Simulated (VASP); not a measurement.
# ErAlF2: single point with PBE

The system is ErAlF2.

```
Er Al F
1.0
     3.41325    0.00000    0.00000
     0.00000    4.35919    0.00000
     0.00000    0.00000    4.84597
Er Al F
1 1 2
Direct
  0.00000 0.50000 0.50000
  0.50000 0.00000 0.00000
  0.14432 0.00000 0.00000
  0.85568 0.00000 0.00000
```

The cell was built from a structure type or drawn by symmetry, and may not be a known phase.

- Program: VASP 6.6.1
- Task: single point
- Functional: PBE
- Potentials or basis: VASP PAW PBE potentials, release 64 (Er_3, Al, F), 4f in core
- Cutoff: 600 eV
- k mesh: 6 × 4 × 4
- Occupations: gaussian, width 0.1 eV
- Spin: no spin polarisation

- Pressure: 130.9 GPa
- Largest force: 17.146 eV/Å
- Band gap on the k mesh: zero (bands 13 and 14 overlap by 2.58 eV)

Forces on the atoms (eV/Å):
```
Er    0.000   0.000   0.000
Al    0.000   0.000   0.000
F    17.146   0.000   0.000
F   -17.146   0.000   0.000
```

Stress tensor (GPa, compression positive):
```
390.61   0.00   0.00
  0.00  -1.81   0.00
  0.00   0.00   4.01
```

Levels at points of the mesh, in eV from the Fermi level:
```csv
k point,band 9,band 10,band 11,band 12,band 13,band 14,band 15,band 16,band 17,band 18
"(0.00, 0.00, 0.00)",-13.55,-13.53,-5.74,-1.25,-0.25,0.12,0.84,1.29,3.70,3.74
"(0.50, 0.00, 0.00)",-13.46,-13.46,-3.13,-2.19,-0.27,0.43,0.51,1.88,2.86,3.69
"(0.00, 0.50, 0.00)",-13.56,-13.53,-3.87,-3.32,-0.69,-0.15,2.32,2.87,3.24,3.28
"(0.50, 0.50, 0.00)",-13.50,-13.45,-2.81,-0.45,-0.27,0.19,1.03,1.31,2.23,3.05
"(0.00, 0.00, 0.50)",-13.55,-13.54,-4.07,-3.83,-0.09,0.08,1.76,3.21,3.23,3.39
"(0.50, 0.00, 0.50)",-13.47,-13.45,-3.18,-0.74,-0.35,0.57,0.73,1.86,2.44,2.47
"(0.00, 0.50, 0.50)",-13.56,-13.54,-2.84,-2.22,-2.07,-1.78,1.16,3.02,3.39,3.47
"(0.50, 0.50, 0.50)",-13.50,-13.47,-1.37,-1.36,-0.99,0.12,1.53,2.13,2.24,2.39
```

Wall time 23 s on 1 thread of Intel(R) Xeon(R) 6975P-C (Granite Rapids) (shared host), peak memory 0.23 GiB.

Caveat: the k points lie up to 0.36 Å⁻¹ apart, too coarse for converged energies and pressures of a metal; the standard files for N, O and F lose accuracy on very short bonds; atoms lie so close that the PAW spheres overlap strongly, which falsifies energies and pressures; spin-orbit coupling is left out, which moves the levels of the heavy elements; the 4f electrons are frozen in the core, so they carry no moment and show no levels; the run has no spin polarisation; forces of over 1 eV/Å act on the atoms, so gaps and moduli don't describe the material at rest. With open d or f shells a metallic result of PBE can be an artefact of self-interaction; +U or a hybrid may open a gap.
